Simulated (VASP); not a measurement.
# ZnSe (F-43m) in VASP: single point with PBE

Aim: the single point of ZnSe with PBE.

All numbers are computed with VASP 6.6.1; they aren't measurements. Logs are shortened: lines on timing, memory, paths and dates and some standing lists are left out, and cuts for length are marked.

## 1. The cell of the first run

The structure is cubic, space group F-43m (No. 216). Conventional cell: a = 5.733 Å, b = 5.733 Å, c = 5.733 Å, α = 90.00°, β = 90.00°, γ = 90.00°. Within 3.3 Å of Zn (site symmetry -43m) lie 4 Se at 2.48 Å. Within 3.3 Å of Se (site symmetry -43m) lie 4 Zn at 2.48 Å.

## 2. Single point, PBE

The input, INCAR:

```
PREC = Accurate
ENCUT = 500
EDIFF = 1E-6
ISMEAR = 0
SIGMA = 0.02
LREAL = F
LASPH = T
NELM = 120
ALGO = Normal
ISIF = 2
LWAVE = F
LCHARG = F
GGA = PE
NBANDS = 16
GGA_COMPAT = F
```

The input, KPOINTS:

```
Automatic mesh
0
Gamma
  8 8 8
```

The input, POSCAR:

```
ZnSe
1.0
    0.0000000000      2.8664717088      2.8664717088
    2.8664717088      0.0000000000      2.8664717088
    2.8664717088      2.8664717088      0.0000000000
Zn Se
1 1
Direct
    0.0000000000      0.0000000000      0.0000000000
    0.2500000000      0.2500000000      0.2500000000
```

Potentials or basis: VASP PAW PBE potentials, release 64 (Zn, Se).

On the command line:

```console
cat potpaw_PBE.64/Zn/POTCAR potpaw_PBE.64/Se/POTCAR > POTCAR
mpirun -np 1 vasp_std > vasp.out
```

OUTCAR:

```text
PREC = Accurate
   ENCUT = 500
   EDIFF = 1E-6
   ISMEAR = 0
   LREAL = F
   LASPH = T
   NELM = 120
   ISIF = 2
   GGA = PE

 ion  position               nearest neighbor table
   1  0.000  0.000  0.000-   2 2.48   2 2.48   2 2.48   2 2.48
   2  0.250  0.250  0.250-   1 2.48   1 2.48   1 2.48   1 2.48

  LATTYP: Found a face centered cubic cell.
 ALAT       =     5.7329434176

  Lattice vectors:

 A1 = (   0.0000000000,   2.8664717088,   2.8664717088)
 A2 = (   2.8664717088,   0.0000000000,   2.8664717088)
 A3 = (   2.8664717088,   2.8664717088,   0.0000000000)

Analysis of symmetry for initial positions (statically):
=====================================================================
 Subroutine PRICEL returns:
 Original cell was already a primitive cell.

 Routine SETGRP: Setting up the symmetry group for a
 face centered cubic supercell.

 Subroutine GETGRP returns: Found 24 space group operations
 (whereof 24 operations were pure point group operations)
 out of a pool of 48 trial point group operations.

The static configuration has the point symmetry T_d .

Analysis of symmetry for dynamics (positions and initial velocities):
=====================================================================
 Subroutine PRICEL returns:
 Original cell was already a primitive cell.

 Routine SETGRP: Setting up the symmetry group for a
 face centered cubic supercell.

 Subroutine GETGRP returns: Found 24 space group operations
 (whereof 24 operations were pure point group operations)
 out of a pool of 48 trial point group operations.

The dynamic configuration has the point symmetry T_d .

 Subroutine INISYM returns: Found 24 space group operations
 (whereof 24 operations are pure point group operations),
 and found     1 'primitive' translations

----------------------------------------------------------------------------------------

                                     Primitive cell

  volume of cell :      47.1056

  direct lattice vectors                    reciprocal lattice vectors
     0.000000000  2.866471709  2.866471709    -0.174430467  0.174430467  0.174430467
     2.866471709  0.000000000  2.866471709     0.174430467 -0.174430467  0.174430467
     2.866471709  2.866471709  0.000000000     0.174430467  0.174430467 -0.174430467

  length of vectors
     4.053803167  4.053803167  4.053803167     0.302122432  0.302122432  0.302122432

  position of ions in fractional coordinates (direct lattice)
     0.000000000  0.000000000  0.000000000
     0.250000000  0.250000000  0.250000000

  ion indices of the primitive-cell ions
   primitive index   ion index
                 1           1
                 2           2

----------------------------------------------------------------------------------------

 KPOINTS: Automatic mesh

Automatic generation of k-mesh.
 Grid dimensions read from file:
 generate k-points for:    8    8    8

 Generating k-lattice:

  Cartesian coordinates                     Fractional coordinates (reciprocal lattice)
    -0.021803808  0.021803808  0.021803808     0.125000000  0.000000000  0.000000000
     0.021803808 -0.021803808  0.021803808     0.000000000  0.125000000  0.000000000
     0.021803808  0.021803808 -0.021803808     0.000000000  0.000000000  0.125000000

  Length of vectors
     0.037765304  0.037765304  0.037765304

  Shift w.r.t. Gamma in fractional coordinates (k-lattice)
     0.000000000  0.000000000  0.000000000

 Subroutine IBZKPT returns following result:
 ===========================================

 Found     29 irreducible k-points:

 Following reciprocal coordinates:
            Coordinates               Weight
  0.000000  0.000000  0.000000      1.000000
  0.125000  0.000000  0.000000      8.000000
  0.250000  0.000000  0.000000      8.000000
  0.375000  0.000000  0.000000      8.000000
  0.500000  0.000000  0.000000      4.000000
  0.125000  0.125000  0.000000      6.000000
[... 16 lines left out ...]
  0.500000  0.250000  0.125000     48.000000
 -0.375000  0.250000  0.125000     24.000000
 [... further k-points ...]
   k-points           NKPTS =     29   k-points in BZ     NKDIM =     29   number of bands    NBANDS=     16
   number of dos      NEDOS =    301   number of ions     NIONS =      2
   total plane-waves  NPLWV =  27000
   dimension x,y,z NGX =    30 NGY =   30 NGZ =   30
   dimension x,y,z NGXF=    60 NGYF=   60 NGZF=   60
   ions per type =               1   1
   NGX,Y,Z   is equivalent  to a cutoff of  12.30, 12.30, 12.30 a.u.
   NGXF,Y,Z  is equivalent  to a cutoff of  24.61, 24.61, 24.61 a.u.
 SYSTEM =  unknown system
   PREC   = accura    normal or accurate (medium, high low for compatibility)
   ISTART =      0    job   : 0-new  1-cont  2-samecut
   ICHARG =      2    charge: 1-file 2-atom 10-const
   ISPIN  =      1    spin polarized calculation?
   LNONCOLLINEAR =      F non collinear calculations
   LSORBIT =      F    spin-orbit coupling
   LASPH  =      T    aspherical Exc in radial PAW
   ENCUT  =  500.0 eV  36.75 Ry    6.06 a.u.   7.39  7.39  7.39*2*pi/ulx,y,z
   NELM   =    120;   NELMIN=  2; NELMDL= -5     # of ELM steps
   EDIFF  = 0.1E-05   stopping-criterion for ELM
   LREAL  =      F    real-space projection
   EDIFFG = 0.1E-04   stopping-criterion for IOM
   NSW    =      0    number of steps for IOM
   IBRION =     -1    ionic relax: 0-MD 1-quasi-New 2-CG
   NFREE  =      0    steps in history (QN), initial steepest desc. (CG)
   ISIF   =      2    stress and relaxation
   ISYM   =      2    0-nonsym 1-usesym 2-fastsym
   POTIM  = 0.5000    time-step for ionic-motion
   TEBEG  =    0.0;   TEEND  =   0.0 temperature during run
   PSTRESS=    0.0 pullay stress
   NELECT =      18.0000    total number of electrons
   NUPDOWN=      -1.0000    fix difference up-down
   EMIN   =  10.00;   EMAX   =-10.00  energy-range for DOS
   EFERMI =   0.00;   METHOD = LEGACY
   ISMEAR =     0;   SIGMA  =   0.02  broadening in eV -4-tet -1-fermi 0-gaus
   EFERMI_NEDOS =   21; number of points for ismear=-14 and -15
   IALGO  =     38    algorithm
   IMIX   =      4    mixing-type and parameters
     AMIX     =   0.40;   BMIX     =  1.00
     AMIX_MAG =   1.60;   BMIX_MAG =  1.00
  volume/ion in A,a.u.               =      23.55       158.94
  Fermi-wavevector in a.u.,A,eV,Ry     =   1.187977  2.244951 19.201755  1.411289
  Thomas-Fermi vector in A             =   2.324117
   LORBIT       =      0    0 simple, 1 ext, 2 COOP (PROOUT), +10 PAW based schemes
   GGA     = PE    functional components
   LHFCALC =     F    Hartree Fock is set to
   AEXX    =    0.0000 exact exchange contribution
   IVDW    =     0    specifies the selected vdW correction
   LEPSILON=     F    determine dielectric tensor
   LRPA    =     F    only Hartree local field effects (RPA)
 non-spin polarized calculation
 Gauss-broadening in eV      SIGMA  =   0.02
  energy-cutoff  :      500.00
  volume of cell :       47.11
 maximum number of plane-waves:      1243
 NGX is ok and might be reduce to    30

 number of electron      18.0000017 magnetization

 Free energy of the ion-electron system (eV)
  ---------------------------------------------------
  ext. energy  EPLUGINS =         0.00000000
  ---------------------------------------------------
  free energy    TOTEN  =        -6.03233424 eV

  energy without entropy =       -6.03233424  energy(sigma->0) =       -6.03233424

 E-fermi :   1.4100     XC(G=0):  -9.1655

 val. band max:        1.3243256765   @ k =   0.0000   0.0000   0.0000
 cond. band min:       2.4776095931   @ k =   0.0000   0.0000   0.0000
 fundamental gap:      1.1532839166
 Fermi energy:         1.4099837667

 k-point     1 :       0.0000    0.0000    0.0000
  band No.  band energies     occupation
      1     -11.7202      2.00000
      2      -5.1026      2.00000
      3      -5.1026      2.00000
      4      -5.1026      2.00000
      5      -4.7633      2.00000
      6      -4.7633      2.00000
[... 8 lines left out ...]
     15      12.7125      0.00000
     16      12.7125      0.00000

 k-point     2 :       0.1250    0.0000    0.0000
  band No.  band energies     occupation
      1     -11.6261      2.00000
      2      -5.0937      2.00000
      3      -5.0880      2.00000
      4      -5.0880      2.00000
      5      -4.7645      2.00000
      6      -4.7645      2.00000
[... 8 lines left out ...]
     15      11.9588      0.00000
     16      11.9789      0.00000

 k-point     3 :       0.2500    0.0000    0.0000
  band No.  band energies     occupation
      1     -11.3827      2.00000
      2      -5.0558      2.00000
      3      -5.0558      2.00000
      4      -5.0355      2.00000
      5      -4.7631      2.00000
      6      -4.7631      2.00000
[... 8 lines left out ...]
     15      11.7229      0.00000
     16      11.9809      0.00000

 k-point     4 :       0.3750    0.0000    0.0000
  band No.  band energies     occupation
      1     -11.1112      2.00000
      2      -5.0299      2.00000
      3      -5.0299      2.00000
      4      -4.8489      2.00000
      5      -4.7534      2.00000
      6      -4.7534      2.00000
[... 8 lines left out ...]
     15      12.7906      0.00000
     16      12.7906      0.00000

 k-point     5 :       0.5000    0.0000    0.0000
  band No.  band energies     occupation
      1     -10.9886      2.00000
      2      -5.0215      2.00000
      3      -5.0215      2.00000
      4      -4.7465      2.00000
      5      -4.7465      2.00000
      6      -4.6166      2.00000
[... 8 lines left out ...]
     15      14.2888      0.00000
     16      14.2888      0.00000

 k-point     6 :       0.1250    0.1250    0.0000
  band No.  band energies     occupation
      1     -11.5947      2.00000
      2      -5.1072      2.00000
      3      -5.0748      2.00000
      4      -5.0748      2.00000
      5      -4.7735      2.00000
      6      -4.7568      2.00000
[... 8 lines left out ...]
     15      12.4035      0.00000
     16      12.9298      0.00000

 k-point     7 :       0.2500    0.1250    0.0000
  band No.  band energies     occupation
      1     -11.4004      2.00000
      2      -5.0877      2.00000
      3      -5.0407      2.00000
      4      -5.0355      2.00000
      5      -4.7781      2.00000
      6      -4.7510      2.00000
[... 8 lines left out ...]
     15      12.7953      0.00000
     16      13.3068      0.00000

 k-point     8 :       0.3750    0.1250    0.0000
  band No.  band energies     occupation
      1     -11.1345      2.00000
      2      -5.0396      2.00000
      3      -5.0105      2.00000
      4      -4.9267      2.00000
      5      -4.7595      2.00000
      6      -4.7444      2.00000
[... 8 lines left out ...]
     15      12.9898      0.00000
     16      13.5159      0.00000

 k-point     9 :       0.5000    0.1250    0.0000
  band No.  band energies     occupation
      1     -10.9559      2.00000
      2      -5.0194      2.00000
      3      -5.0000      2.00000
      4      -4.7822      2.00000
      5      -4.7447      2.00000
      6      -4.6299      2.00000
[... 8 lines left out ...]
     15      13.5953      0.00000
     16      14.3059      0.00000
[... 172 lines left out ...]
 k-point    19 :       0.5000    0.3750    0.0000
  band No.  band energies     occupation
      1     -10.7811      2.00000
      2      -5.0374      2.00000
      3      -4.8922      2.00000
      4      -4.8758      2.00000
      5      -4.7269      2.00000
      6      -4.6104      2.00000
[... 8 lines left out ...]
     15      14.8028      0.00000
     16      15.3827      0.00000

 k-point    20 :      -0.3750    0.3750    0.0000
  band No.  band energies     occupation
      1     -10.7597      2.00000
      2      -5.0118      2.00000
      3      -4.9104      2.00000
      4      -4.8306      2.00000
      5      -4.7434      2.00000
      6      -4.5210      2.00000
[... 8 lines left out ...]
     15      13.2345      0.00000
     16      16.3846      0.00000

 k-point    21 :       0.5000    0.5000    0.0000
  band No.  band energies     occupation
      1     -10.7408      2.00000
      2      -5.0538      2.00000
      3      -4.8707      2.00000
      4      -4.8707      2.00000
      5      -4.7191      2.00000
      6      -4.5965      2.00000
[... 8 lines left out ...]
     15      15.1510      0.00000
     16      15.5957      0.00000

 k-point    22 :       0.3750    0.2500    0.1250
  band No.  band energies     occupation
      1     -11.1929      2.00000
      2      -5.0550      2.00000
      3      -5.0075      2.00000
      4      -4.9782      2.00000
      5      -4.7754      2.00000
      6      -4.7406      2.00000
[... 8 lines left out ...]
     15      13.4692      0.00000
     16      14.5832      0.00000

 k-point    23 :       0.5000    0.2500    0.1250
  band No.  band energies     occupation
      1     -10.9668      2.00000
      2      -5.0113      2.00000
      3      -4.9849      2.00000
      4      -4.8562      2.00000
      5      -4.7514      2.00000
      6      -4.6997      2.00000
[... 8 lines left out ...]
     15      13.7610      0.00000
     16      14.8811      0.00000

 k-point    24 :      -0.3750    0.2500    0.1250
  band No.  band energies     occupation
      1     -10.8667      2.00000
      2      -5.0043      2.00000
      3      -4.9723      2.00000
      4      -4.7902      2.00000
      5      -4.7563      2.00000
      6      -4.5698      2.00000
[... 8 lines left out ...]
     15      13.9454      0.00000
     16      14.7362      0.00000

 [... further k-points ...]
[... 5 lines left out ...]
  --------------------------------------------------------------------------------------
  -------------------------------------------------------------------------------------
  Total        0.0593156      0.0593156      0.0593156      0.0000000     -0.0000000      0.0000000
  in kB        2.0174667      2.0174667      2.0174667      0.0000000     -0.0000000      0.0000000
  external PRESSURE =       2.0174667 kB  Pullay stress =       0.0000000 kB

 VOLUME and BASIS-vectors are now :
 -----------------------------------------------------------------------------
  energy-cutoff  :      500.00
  volume of cell :       47.11
      direct lattice vectors                 reciprocal lattice vectors
     0.000000000  2.866471709  2.866471709    -0.174430467  0.174430467  0.174430467
     2.866471709  0.000000000  2.866471709     0.174430467 -0.174430467  0.174430467
     2.866471709  2.866471709  0.000000000     0.174430467  0.174430467 -0.174430467

 POSITION                                       TOTAL-FORCE (eV/Angst)
 -----------------------------------------------------------------------------------
      0.00000      0.00000      0.00000        -0.000000     -0.000000     -0.000000
      1.43324      1.43324      1.43324         0.000000      0.000000      0.000000
 -----------------------------------------------------------------------------------
    total drift:                               -0.000000     -0.000000     -0.000001

  FREE ENERGIE OF THE ION-ELECTRON SYSTEM (eV)
  ---------------------------------------------------
  free  energy   TOTEN  =        -6.0323342442 eV

  energy  without entropy=       -6.0323342442  energy(sigma->0) =       -6.03233424
```

It took 14 s on 1 thread of Intel Xeon 8481C, shared host; peak memory 0.18 GiB.

Results:

```yaml
Free_energy: -6.0323 eV
Pressure: 0.2 GPa
Band_gap_on_the_k_mesh: 1.15 eV
```
